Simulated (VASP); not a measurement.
KNaCl2:

```
K Na Cl
1.0
     7.35520    0.00000    0.00000
     6.17163    4.00126    0.00000
     6.17163    1.82558    3.56053
K Na Cl
1 1 2
Direct
  0.50000 0.50000 0.50000
  0.00000 0.00000 0.00000
  0.74047 0.74047 0.74047
  0.25953 0.25953 0.25953
```

- Program: VASP 6.6.1
- Task: relaxation of volume and atoms at fixed shape
- Functional: LDA
- Potentials or basis: VASP PAW LDA potentials, release 64 (K_sv, Na_pv, Cl)
- Cutoff: 500 eV
- k mesh: 6 × 6 × 6
- Occupations: fermi-dirac, width 0.01 eV
- Spin: no spin polarisation

At the start: pressure -2.0 GPa; volume 26.20 Å³/atom.

Q: How do energy, volume and symmetry change on relaxing?

A: Over 3 steps the energy falls by 14.2 meV/atom and the volume is 24.12 Å³/atom (-7.9 %); space group R-3m (No. 166, to 0.1 Å) before and after.

Step by step:
| step | energy change (eV) | largest force (eV/Å) | pressure (GPa) | volume (Å³) |
| --- | --- | --- | --- | --- |
| 1 | 0.0000 | 0.0546 | -1.96 | 104.79 |
| 2 | -0.0449 | 0.0237 | -0.99 | 100.00 |
| 3 | -0.0568 | 0.0042 | -0.07 | 96.49 |

Final structure:
```xyz
4
Lattice="7.1557 0.0000 0.0000 6.0042 3.8927 0.0000 6.0042 1.7761 3.4640" Properties=species:S:1:pos:R:3 pbc="T T T"
K     9.5821    2.8344    1.7320
Na    0.0000    0.0000    0.0000
Cl   14.1947    4.1988    2.5657
Cl    4.9695    1.4700    0.8982
```

Cost: the LDA cell relaxation behind this (4 atoms in its input) took 7 min of wall time on one MPI rank of Intel Xeon 8481C. The command was `mpirun -np 1 vasp_std > vasp.out`. The host was shared with other jobs, which can slow a run.
